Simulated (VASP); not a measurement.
ZnSe:

```
Zn Se
1.0
     4.10770    0.00000    0.00000
     0.00000    4.10770    0.00000
     0.00000    0.00000    6.07035
Zn Se
2 2
Direct
  0.00000 0.00000 0.00000
  0.50000 0.50000 0.00000
  0.00000 0.50000 0.24628
  0.50000 0.00000 0.75372
```

Base run:

* Program: VASP 6.6.1
* Functional: BLYP
* Potentials or basis: VASP PAW PBE potentials, release 64 (Zn, Se)
* Cutoff: 500 eV
* k mesh: 4 × 4 × 3
* Occupations: gaussian, width 0.01 eV
* Spin: no spin polarisation

Its results: band gap on the k mesh 1.82 eV; pressure 3.1 GPa; largest force 0.260 eV/Å.

Problem. The run is repeated on the same cell with these changes: functional from BLYP to PBEsol. What comes out?

Solution. Band gap on the k mesh 1.85 eV; pressure -2.5 GPa; largest force 0.360 eV/Å.

PBEsol binds more tightly than BLYP, so the same cell stands under less pressure.

Caveats: the PAW data sets were made with another functional, which shifts forces and pressure a little; the cell stands under pressure (at least some runs).

A k mesh can miss the band edges.

Wall times with 4 atoms in the input: PBEsol single point, 24 s; BLYP single point, 39 s. They ran on one MPI rank of AMD EPYC 7R13 (Zen 3). Launch command: `mpirun -np 1 vasp_std > vasp.out`. This isn't a like-for-like benchmark. The hosts were shared, so the times are rough.
